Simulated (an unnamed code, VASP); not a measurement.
# One calculation of MoSeS, two programs

```
Mo Se S
1.0
     3.18140    0.00000    0.00000
    -1.59070    2.75518    0.00000
     0.00000    0.00000   26.41740
Mo Se S
1 1 1
Direct
  0.00000 0.00000 0.50324
  0.33333 0.66667 0.43927
  0.33333 0.66667 0.56073
```

Alike in both runs: task single point; functional LDA; k mesh 12 × 12 × 1; occupations gaussian, width 0.02 eV; no spin polarisation.

|  | VASP | unnamed code |
| --- | --- | --- |
| version | VASP 6.6.1 | unnamed code |
| potentials or method | VASP PAW LDA potentials, release 64 (Mo_sv, Se, S), cutoff 400 eV | plane-wave PAW, scalar-relativistic |
| valence electrons in the cell | 26 | 36 |

```tsv
	VASP	unnamed code	unnamed code less VASP
gap on the k mesh at the Fermi level (eV)	1.76	1.75	-0.004
rms of the force components (eV/Å)	0.035	0.001	-0.0347
```

LDA's correlation is that of Perdew and Zunger in VASP and of Perdew and Wang (1992) in the unnamed code. Atom by atom the forces differ by 0.035 eV/Å (rms over components). VASP's potentials hold 26 valence electrons a cell and the unnamed code's 36, so a difference there can come from the potentials and not from the codes. The unnamed code's warnings: slab cell height set.

Run times:

|  | VASP | unnamed code |
| --- | --- | --- |
| wall time | not given | 1.6 s |
| run on | 1 core | 8 threads |
| processor | Intel Xeon Platinum 8488C (Sapphire Rapids) | AMD EPYC 9R45 (Zen 5) |
| launch command | `mpirun -np 1 vasp_std > vasp.out` | `dft run input.yaml --threads 8 --pin off --max-ram 22528MiB --backend cpu --events-out ev --progress --plain --runs-dir out` |

Each run was timed once on a shared host, so it is rough. A run may also have computed things that aren't shown. The unnamed code was a development build. These times show the scale of the cost.
